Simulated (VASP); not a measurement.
# Li (Im-3m) in VASP: further runs

The runs below take Li through single point, relaxation of cell and atoms, with PBE.

Everything below comes from runs of VASP 6.6.1. Logs are shortened: lines on timing, memory, paths and dates and some standing lists are left out, and cuts for length are marked.

## 1. The cell of the first run

It takes space group Im-3m (No. 229, cubic). The conventional cell has a = 3.429 Å, b = 3.429 Å, c = 3.429 Å, α = 90.00°, β = 90.00°, γ = 90.00°. Within 3.9 Å of Li (site symmetry m-3m) lie 14 Li at 2.97 to 3.43 Å.

## 2. Single point, PBE

INCAR

```
SYSTEM = Li
PREC     = Accurate       ! precision mode
ENCUT    = 750            ! plane-wave cutoff, eV
EDIFF    = 1E-6           ! SCF threshold, eV
ISMEAR   = 0              ! smearing method
SIGMA    = 0.05           ! smearing width, eV
LREAL    = .FALSE.        ! projectors in reciprocal space
LASPH    = .TRUE.         ! aspherical terms in the spheres
NELM     = 120            ! most SCF steps
ALGO     = Normal         ! electronic algorithm
ISIF     = 2              ! what is computed and relaxed
LWAVE    = .FALSE.        ! write WAVECAR
LCHARG   = .FALSE.        ! write CHGCAR
GGA      = PE             ! functional
NBANDS   = 10             ! bands
GGA_COMPAT= .FALSE.
```

KPOINTS

```
regular mesh
0
G
  6 6 6
  0 0 0
```

POSCAR

```
Li
1.0
    3.4291986210      0.0000000000      0.0000000000
    0.0000000000      3.4291986210      0.0000000000
    0.0000000000      0.0000000000      3.4291986210
Li
2
Direct
    0.0000000000      0.0000000000      0.0000000000
    0.5000000000      0.5000000000      0.5000000000
```

Potentials or basis: VASP PAW PBE potentials, release 64 (Li_sv).

Run with:

```console
$ cat potpaw_PBE.64/Li_sv/POTCAR > POTCAR
$ mpirun -np 1 vasp_std > vasp.out
```

OUTCAR:

```text
SYSTEM = Li
   PREC = Accurate
   ENCUT = 750
   EDIFF = 1E-6
   ISMEAR = 0
   LREAL = .FALSE.
   LASPH = .TRUE.
   NELM = 120
   ISIF = 2
   GGA = PE

 ion  position               nearest neighbor table
   1  0.000  0.000  0.000-
   2  0.500  0.500  0.500-

  LATTYP: Found a simple cubic cell.
 ALAT       =     3.4291986210

  Lattice vectors:

 A1 = (   3.4291986210,   0.0000000000,   0.0000000000)
 A2 = (   0.0000000000,   3.4291986210,   0.0000000000)
 A3 = (   0.0000000000,   0.0000000000,   3.4291986210)

Analysis of symmetry for initial positions (statically):
=====================================================================
 Subroutine PRICEL returns following result:

  LATTYP: Found a body centered cubic cell.
 ALAT       =     3.4291986210

  Lattice vectors:

 A1 = (   1.7145993105,   1.7145993105,  -1.7145993105)
 A2 = (  -1.7145993105,   1.7145993105,   1.7145993105)
 A3 = (   1.7145993105,  -1.7145993105,   1.7145993105)

   2 primitive cells build up your supercell.

 Routine SETGRP: Setting up the symmetry group for a
 simple cubic supercell.

 Subroutine GETGRP returns: Found 48 space group operations
 (whereof 48 operations were pure point group operations)
 out of a pool of 48 trial point group operations.

The static configuration has the point symmetry O_h .

Analysis of symmetry for dynamics (positions and initial velocities):
=====================================================================
 Subroutine PRICEL returns following result:

  LATTYP: Found a body centered cubic cell.
 ALAT       =     3.4291986210

  Lattice vectors:

 A1 = (   1.7145993105,   1.7145993105,  -1.7145993105)
 A2 = (  -1.7145993105,   1.7145993105,   1.7145993105)
 A3 = (   1.7145993105,  -1.7145993105,   1.7145993105)

   2 primitive cells build up your supercell.

 Routine SETGRP: Setting up the symmetry group for a
 simple cubic supercell.

 Subroutine GETGRP returns: Found 48 space group operations
 (whereof 48 operations were pure point group operations)
 out of a pool of 48 trial point group operations.

The dynamic configuration has the point symmetry O_h .

 Subroutine INISYM returns: Found 48 space group operations
 (whereof 48 operations are pure point group operations),
 and found     2 'primitive' translations

----------------------------------------------------------------------------------------

                                     Primitive cell

  volume of cell :      20.1627

  direct lattice vectors                    reciprocal lattice vectors
     1.714599310  1.714599311 -1.714599310     0.291613322  0.291613322  0.000000000
    -1.714599310  1.714599310  1.714599310    -0.000000000  0.291613322  0.291613322
     1.714599310 -1.714599310  1.714599311     0.291613322  0.000000000  0.291613322

  length of vectors
     2.969773120  2.969773120  2.969773120     0.412403514  0.412403514  0.412403514

  position of ions in fractional coordinates (direct lattice)
     0.000000000  0.000000000  0.000000000

  ion indices of the primitive-cell ions
   primitive index   ion index
                 1           1

----------------------------------------------------------------------------------------

 KPOINTS: regular mesh

Automatic generation of k-mesh.
 Grid dimensions read from file:
 generate k-points for:    6    6    6

 Generating k-lattice:

  Cartesian coordinates                     Fractional coordinates (reciprocal lattice)
     0.048602220  0.000000000  0.000000000     0.166666667  0.000000000  0.000000000
     0.000000000  0.048602220  0.000000000     0.000000000  0.166666667  0.000000000
     0.000000000  0.000000000  0.048602220     0.000000000  0.000000000  0.166666667

  Length of vectors
     0.048602220  0.048602220  0.048602220

  Shift w.r.t. Gamma in fractional coordinates (k-lattice)
     0.000000000  0.000000000  0.000000000

 Subroutine IBZKPT returns following result:
 ===========================================

 Found     20 irreducible k-points:

 Following reciprocal coordinates:
            Coordinates               Weight
  0.000000  0.000000  0.000000      1.000000
  0.166667  0.000000  0.000000      6.000000
  0.333333  0.000000  0.000000      6.000000
  0.500000  0.000000  0.000000      3.000000
  0.166667  0.166667  0.000000     12.000000
  0.333333  0.166667  0.000000     24.000000
[... 12 lines left out ...]
  0.500000  0.500000  0.333333      6.000000
  0.500000  0.500000  0.500000      1.000000
   k-points           NKPTS =     20   k-points in BZ     NKDIM =     20   number of bands    NBANDS=     10
   number of dos      NEDOS =    301   number of ions     NIONS =      2
   total plane-waves  NPLWV =  32768
   dimension x,y,z NGX =    32 NGY =   32 NGZ =   32
   dimension x,y,z NGXF=    64 NGYF=   64 NGZF=   64
   ions per type =               2
   NGX,Y,Z   is equivalent  to a cutoff of  15.51, 15.51, 15.51 a.u.
   NGXF,Y,Z  is equivalent  to a cutoff of  31.03, 31.03, 31.03 a.u.
 SYSTEM =  Li
   PREC   = accura    normal or accurate (medium, high low for compatibility)
   ISTART =      0    job   : 0-new  1-cont  2-samecut
   ICHARG =      2    charge: 1-file 2-atom 10-const
   ISPIN  =      1    spin polarized calculation?
   LNONCOLLINEAR =      F non collinear calculations
   LSORBIT =      F    spin-orbit coupling
   LASPH  =      T    aspherical Exc in radial PAW
   ENCUT  =  750.0 eV  55.12 Ry    7.42 a.u.   7.66  7.66  7.66*2*pi/ulx,y,z
   NELM   =    120;   NELMIN=  2; NELMDL= -5     # of ELM steps
   EDIFF  = 0.1E-05   stopping-criterion for ELM
   LREAL  =      F    real-space projection
   EDIFFG = 0.1E-04   stopping-criterion for IOM
   NSW    =      0    number of steps for IOM
   IBRION =     -1    ionic relax: 0-MD 1-quasi-New 2-CG
   NFREE  =      0    steps in history (QN), initial steepest desc. (CG)
   ISIF   =      2    stress and relaxation
   ISYM   =      2    0-nonsym 1-usesym 2-fastsym
   POTIM  = 0.5000    time-step for ionic-motion
   TEBEG  =    0.0;   TEEND  =   0.0 temperature during run
   PSTRESS=    0.0 pullay stress
   NELECT =       6.0000    total number of electrons
   NUPDOWN=      -1.0000    fix difference up-down
   EMIN   =  10.00;   EMAX   =-10.00  energy-range for DOS
   EFERMI =   0.00;   METHOD = LEGACY
   ISMEAR =     0;   SIGMA  =   0.05  broadening in eV -4-tet -1-fermi 0-gaus
   EFERMI_NEDOS =   21; number of points for ismear=-14 and -15
   IALGO  =     38    algorithm
   IMIX   =      4    mixing-type and parameters
     AMIX     =   0.40;   BMIX     =  1.00
     AMIX_MAG =   1.60;   BMIX_MAG =  1.00
  volume/ion in A,a.u.               =      20.16       136.06
  Fermi-wavevector in a.u.,A,eV,Ry     =   0.867493  1.639324 10.238982  0.752544
  Thomas-Fermi vector in A             =   1.986035
   LORBIT       =      0    0 simple, 1 ext, 2 COOP (PROOUT), +10 PAW based schemes
   GGA     = PE    functional components
   LHFCALC =     F    Hartree Fock is set to
   AEXX    =    0.0000 exact exchange contribution
   IVDW    =     0    specifies the selected vdW correction
   LEPSILON=     F    determine dielectric tensor
   LRPA    =     F    only Hartree local field effects (RPA)
 non-spin polarized calculation
 Gauss-broadening in eV      SIGMA  =   0.05
  energy-cutoff  :      750.00
  volume of cell :       40.33
 maximum number of plane-waves:      1924
 NGX is ok and might be reduce to    32

 number of electron       6.0000007 magnetization

 Free energy of the ion-electron system (eV)
  ---------------------------------------------------
  ext. energy  EPLUGINS =         0.00000000
  ---------------------------------------------------
  free energy    TOTEN  =        -3.81015904 eV

  energy without entropy =       -3.80495544  energy(sigma->0) =       -3.80755724

 E-fermi :   0.6461     XC(G=0):  -7.0572

 val. band max:        0.3719284846   @ k =   0.5000   0.3333   0.0000
 cond. band min:       0.6676831727   @ k =   0.5000   0.3333   0.1667
 fundamental gap:      0.2957546882
 Fermi energy:         0.6461059999

 k-point     1 :       0.0000    0.0000    0.0000
  band No.  band energies     occupation
      1     -45.8740      2.00000
      2     -45.8406      2.00000
      3      -2.9395      2.00000
      4       6.1800      0.00000
      5       6.1800      0.00000
      6       6.1800      0.00000
      7       8.4370      0.00000
      8       8.4370      0.00000
      9      14.6109      0.00000
     10      15.3010      0.00000

 k-point     2 :       0.1667    0.0000    0.0000
  band No.  band energies     occupation
      1     -45.8713      2.00000
      2     -45.8425      2.00000
      3      -2.6747      2.00000
      4       3.9240      0.00000
      5       6.5210      0.00000
      6       6.5210      0.00000
      7       8.7921      0.00000
      8      11.1001      0.00000
      9      13.9656      0.00000
     10      13.9657      0.00000

 k-point     3 :       0.3333    0.0000    0.0000
  band No.  band energies     occupation
      1     -45.8644      2.00000
      2     -45.8478      2.00000
      3      -1.8732      2.00000
      4       1.4221      0.00000
      5       7.5384      0.00000
      6       7.5384      0.00000
      7       9.8571      0.00000
      8      11.4601      0.00000
      9      11.4601      0.00000
     10      13.0728      0.00000

 k-point     4 :       0.5000    0.0000    0.0000
  band No.  band energies     occupation
      1     -45.8557      2.00000
      2     -45.8557      2.00000
      3      -0.5152      2.00000
      4      -0.5152      2.00000
      5       9.2097      0.00000
      6       9.2097      0.00000
      7       9.2097      0.00000
      8       9.2097      0.00000
      9      11.6321      0.00000
     10      11.6321      0.00000

 k-point     5 :       0.1667    0.1667    0.0000
  band No.  band energies     occupation
      1     -45.8690      2.00000
      2     -45.8440      2.00000
      3      -2.4107      2.00000
      4       3.6299      0.00000
      5       5.0524      0.00000
      6       6.8599      0.00000
      7      10.4484      0.00000
      8      12.0365      0.00000
      9      12.3838      0.00000
     10      13.5336      0.00000

 k-point     6 :       0.3333    0.1667    0.0000
  band No.  band energies     occupation
      1     -45.8629      2.00000
      2     -45.8485      2.00000
      3      -1.6141      2.00000
      4       1.5989      0.00000
      5       5.6285      0.00000
      6       7.8691      0.00000
      7       9.4161      0.00000
      8      11.6194      0.00000
      9      11.6547      0.00000
     10      13.6451      0.00000
[... 131 lines left out ...]
 k-point    17 :       0.3333    0.3333    0.3333
  band No.  band energies     occupation
      1     -45.8559      2.00000
      2     -45.8517      2.00000
      3       0.2318      2.00000
      4       2.9771      0.00000
      5       2.9771      0.00000
      6       6.7699      0.00000
      7       7.1459      0.00000
      8       7.1459      0.00000
      9       9.9555      0.00000
     10      11.2787      0.00000

 k-point    18 :       0.5000    0.3333    0.3333
  band No.  band energies     occupation
      1     -45.8534      2.00000
      2     -45.8534      2.00000
      3       1.4972      0.00000
      4       1.4972      0.00000
      5       4.7208      0.00000
      6       4.7208      0.00000
      7       6.9408      0.00000
      8       6.9408      0.00000
      9      10.0820      0.00000
     10      10.0820      0.00000

 k-point    19 :       0.5000    0.5000    0.3333
  band No.  band energies     occupation
      1     -45.8530      2.00000
      2     -45.8530      2.00000
      3       2.2851      0.00000
      4       2.2851      0.00000
      5       3.9980      0.00000
      6       3.9980      0.00000
      7       6.4652      0.00000
      8       6.4652      0.00000
      9       9.4769      0.00000
     10       9.4769      0.00000

 k-point    20 :       0.5000    0.5000    0.5000
  band No.  band energies     occupation
      1     -45.8526      2.00000
      2     -45.8526      2.00000
      3       4.0323      0.00000
      4       4.0323      0.00000
      5       4.0323      0.00000
      6       4.0323      0.00000
      7       4.0323      0.00000
      8       4.0323      0.00000
      9       9.1008      0.00000
     10       9.1008      0.00000

------------------------ aborting loop because EDIFF is reached ----------------------------------------

  FORCE on cell =-STRESS in cart. coord.  units (eV):
  Direction    XX          YY          ZZ          XY          YZ          ZX
  --------------------------------------------------------------------------------------
  -------------------------------------------------------------------------------------
  Total       -0.0199878     -0.0199878     -0.0199878      0.0000000      0.0000000      0.0000000
  in kB       -0.7941398     -0.7941398     -0.7941398      0.0000000      0.0000000      0.0000000
  external PRESSURE =      -0.7941398 kB  Pullay stress =       0.0000000 kB

 VOLUME and BASIS-vectors are now :
 -----------------------------------------------------------------------------
  energy-cutoff  :      750.00
  volume of cell :       40.33
      direct lattice vectors                 reciprocal lattice vectors
     3.429198621  0.000000000  0.000000000     0.291613322  0.000000000  0.000000000
     0.000000000  3.429198621  0.000000000     0.000000000  0.291613322  0.000000000
     0.000000000  0.000000000  3.429198621     0.000000000  0.000000000  0.291613322

 POSITION                                       TOTAL-FORCE (eV/Angst)
 -----------------------------------------------------------------------------------
      0.00000      0.00000      0.00000         0.000000      0.000000      0.000000
      1.71460      1.71460      1.71460        -0.000000     -0.000000     -0.000000
 -----------------------------------------------------------------------------------
    total drift:                                0.000000      0.000000     -0.000000

  FREE ENERGIE OF THE ION-ELECTRON SYSTEM (eV)
  ---------------------------------------------------
  free  energy   TOTEN  =        -3.8101590411 eV

  energy  without entropy=       -3.8049554400  energy(sigma->0) =       -3.80755724
```

Run time: 5.6 s. Hardware: 1 thread of Intel Xeon (Emerald Rapids), shared host; peak memory 0.16 GiB.

Results:

```
Free energy            : -3.8102 eV
Pressure               : -0.1 GPa
Band gap on the k mesh : zero (bands 3 and 4 overlap by 4.55 eV)
```

Levels at points of the mesh, in eV from the Fermi level:
| k point | band 1 | band 2 | band 3 | band 4 | band 5 | band 6 | band 7 |
| --- | --- | --- | --- | --- | --- | --- | --- |
| (0.00, 0.00, 0.00) | -46.52 | -46.49 | -3.59 | 5.53 | 5.53 | 5.53 | 7.79 |
| (0.50, 0.00, 0.00) | -46.50 | -46.50 | -1.16 | -1.16 | 8.56 | 8.56 | 8.56 |
| (0.50, 0.50, 0.00) | -46.50 | -46.50 | 0.24 | 0.24 | 3.26 | 3.26 | 10.40 |
| (0.50, 0.50, 0.50) | -46.50 | -46.50 | 3.39 | 3.39 | 3.39 | 3.39 | 3.39 |

## 3. Relaxation of cell and atoms, PBE

INCAR

```
SYSTEM = Li
  ALGO = Normal
  EDIFF = 1E-7
  EDIFFG = -0.01
  ENCUT = 750
  GGA = PE
  GGA_COMPAT = .False.
  IBRION = 2
  ISIF = 3
  ISMEAR = 0
  LASPH = .True.
  LCHARG = .False.
  LREAL = .False.
  LWAVE = .False.
  NELM = 120
  NELMIN = 4
  NSW = 50
  PREC = Accurate
  SIGMA = 0.05
```

KPOINTS

```
k-points
0
Gamma
  6 6 6
  0 0 0
```

POSCAR is that of step 2.

Potentials or basis: VASP PAW PBE potentials, release 64 (Li_sv).

Run with:

```console
$ cat potpaw_PBE.64/Li_sv/POTCAR > POTCAR
$ mpirun -np 1 vasp_std > vasp.out
```

It took 8.2 s on 1 thread of Intel Xeon 8481C, shared host; peak memory 0.16 GiB.

Results (log left out):

| Property | Result |
| --- | --- |
| Free energy | -3.8102 eV |
| Relaxed volume | 20.13 Å³/atom |
| Relaxed cell | a = 3.427 Å, b = 3.427 Å, c = 3.427 Å, α = 90.00°, β = 90.00°, γ = 90.00° |
| Space group after relaxing (to 0.1 Å) | Im-3m (No. 229) |
| Energy gained by relaxing | 0.0 meV/atom |
| Ionic steps | 2 |
| Pressure after relaxing | -0.1 GPa |
| Band gap on the k mesh | zero (bands 3 and 4 overlap by 4.55 eV) |

Final structure:
```
Li
1.0
     3.42742    0.00000    0.00000
     0.00000    3.42742    0.00000
     0.00000    0.00000    3.42742
Li
2
Direct
  0.00000 0.00000 0.00000
  0.50000 0.50000 0.50000
```

Levels at points of the mesh, in eV from the Fermi level:
| k point | band 1 | band 2 | band 3 | band 4 | band 5 | band 6 |
| --- | --- | --- | --- | --- | --- | --- |
| (0.00, 0.00, 0.00) | -46.52 | -46.48 | -3.59 | 5.54 | 5.54 | 5.54 |
| (0.50, 0.00, 0.00) | -46.50 | -46.50 | -1.16 | -1.16 | 8.57 | 8.57 |
| (0.50, 0.50, 0.00) | -46.50 | -46.50 | 0.24 | 0.24 | 3.26 | 3.26 |
| (0.50, 0.50, 0.50) | -46.50 | -46.50 | 3.39 | 3.39 | 3.39 | 3.39 |

(Part 1 of 2 ends here.)

The gap in the log of VASP goes by the Fermi energy; the results here count the filled bands.